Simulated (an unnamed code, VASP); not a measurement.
# Two plane-wave programs on MgSe

The input INCAR:

```
  PREC = Accurate
  ENCUT = 600
  EDIFF = 1E-6
  ISMEAR = -1
  SIGMA = 0.051703999572871064
  LREAL = False
  LASPH = True
  NELM = 120
  ALGO = Normal
  ISIF = 2
  LWAVE = False
  LCHARG = False
  GGA = B5
  ALDAX = 1.0
  AGGAX = 1.0
  AGGAC = 1.0
  ALDAC = 0.0
  NBANDS = 11
  GGA_COMPAT = False
```

File KPOINTS:

```
regular mesh
0
Gamma
  4 4 4
```

POSCAR

```
MgSe
1.0
    0.0000000000      2.9689276942      2.9689276942
    2.9689276942      0.0000000000      2.9689276942
    2.9689276942      2.9689276942      0.0000000000
Mg Se
1 1
Direct
    0.0000000000      0.0000000000      0.0000000000
    0.2500000000      0.2500000000      0.2500000000
```

Input for the unnamed code:

```yaml
crystal:
  lattice:
    - [0.0, 2.9689276942, 2.9689276942]
    - [2.9689276942, 0.0, 2.9689276942]
    - [2.9689276942, 2.9689276942, 0.0]
  atoms:
    - { symbol: Mg, position: [0.0, 0.0, 0.0] }
    - { symbol: Se, position: [0.25, 0.25, 0.25] }
basis:
  ecutwfc: 420
kpoints:
  mp_grid: { grid: [4, 4, 4] }
hamiltonian:
  xc: blyp
scf:
  occupations: { method: fermi_dirac, width: "600 K" }
  lower_state_search: "off"
  max_iter: 62
output:
  forces: true
  stress: true
  eigenvalues: true
```

Alike in both runs: task single point; functional BLYP; k mesh 4 × 4 × 4; no spin polarisation.

```csv
,VASP,unnamed code
version,VASP 6.6.1,unnamed code
potentials or method,"VASP PAW PBE potentials, release 64 (Mg, Se), cutoff 600 eV","scalar-relativistic, plane waves, PAW"
occupations,"fermi-dirac, width 0.051704 eV",fermi-dirac
valence electrons in the cell,8,26
```

|  | VASP | unnamed code | unnamed code less VASP |
| --- | --- | --- | --- |
| gap on the k mesh at the Fermi level (eV) | 2.78 | 2.77 | -0.015 |
| least direct gap on the mesh (eV) | 2.78 | 2.77 | -0.015 |
| pressure (GPa) | 2.9 | 2.8 | -0.08 |

VASP's potentials were made for PBE, not for BLYP. VASP's potentials hold 8 valence electrons a cell and the unnamed code's 26, so a difference there can come from the potentials and not from the codes.

The k mesh is coarse, so the values compare programs but aren't converged.

Run times:

- unnamed code: 3.5 s of wall time on 1 thread (processor not recorded), started by `dft run input.yaml --threads 1 --pin off --max-ram 1331MiB --backend cpu --events-out ev --progress --plain --runs-dir out`.

Each run was timed once on a shared host, so it is rough. A run may also have computed things that aren't shown. The unnamed code was a development build. These times show the scale of the cost.
